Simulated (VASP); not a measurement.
Runs of VASP 6.6.1 on BaHfO3. The structure is that of space group Pm-3m (No. 221), or close to it. The cells are those of the table. 

```tsv
level	cell	k mesh	smearing	grid for exact exchange (PRECFOCK)	share of exact exchange	screening parameter	gap on the mesh (eV)	pressure (GPa)
r2SCAN	a = 4.177, b = 4.177, c = 4.219 Å, 5 atoms	6 × 6 × 6	gaussian 0.01 eV	-	-	-	4.06	-2.4
PBE	a = 4.177, b = 4.177, c = 4.010 Å, 5 atoms	6 × 6 × 6	fermi-dirac 0.02 eV	-	-	-	(c)	11.0
HSE06	a = 4.177, b = 4.177, c = 4.010 Å, 5 atoms	4 × 4 × 4	gaussian 0.01 eV	Fast	0.25	0.2079 1/Å	(a)	6.6
PBE	a = 4.177, b = 4.177, c = 4.052 Å, 5 atoms	6 × 6 × 6	fermi-dirac 0.02 eV	-	-	-	3.50	8.7
r2SCAN	a = 4.177, b = 4.177, c = 4.261 Å, 5 atoms	6 × 6 × 6	gaussian 0.01 eV	-	-	-	4.01	-3.9
r2SCAN	a = 4.177, b = 4.177, c = 4.010 Å, 5 atoms	6 × 6 × 6	gaussian 0.01 eV	-	-	-	4.01	(b)
PBE	a = 4.177, b = 4.177, c = 4.094 Å, 5 atoms	6 × 6 × 6	fermi-dirac 0.02 eV	-	-	-	3.53	6.6
r2SCAN	a = 4.177, b = 4.177, c = 4.344 Å, 5 atoms	6 × 6 × 6	gaussian 0.01 eV	-	-	-	3.92	-6.5
```

Alike in all rows: task single point; potentials or basis VASP PAW PBE potentials, release 64 (Ba_sv, Hf_pv, O); no spin polarisation; cutoff (eV) 520.

Q: Estimate the missing entries.

A: (a) 4.95; (b) 7.5; (c) 3.47.

Caveats: spin-orbit coupling is left out, which moves the levels of the heavy elements; the PAW data sets were made with another functional, which shifts forces and pressure a little (at least some runs); the stress differs along the axes, from 7 to 20 GPa (at least some runs); the stress differs along the axes, from 2 to 15 GPa (at least some runs); the stress differs along the axes, from 6 to 15 GPa (at least some runs); the cell stands under tension (at least some runs); the stress differs along the axes, from 3 to 16 GPa (at least some runs).

A k mesh can miss the band edges, and the runs leave out spin-orbit coupling on Ba, Hf.

Wall-clock times with 5 atoms in the input: PBE single point (3 runs), 24 to 30 s each on one MPI rank of Intel Xeon 6975P-C (Granite Rapids); r2SCAN single point (4 runs), 78 to 96 s each on one MPI rank of Intel Xeon 6975P-C (Granite Rapids); HSE06 single point, 14 min on 4 MPI ranks of Intel Xeon Platinum 8375C (Ice Lake). Launch command of the longest: `mpirun -np 4 vasp_std > vasp.out`. Each time covers all that its run computed. The hosts were shared with other jobs.
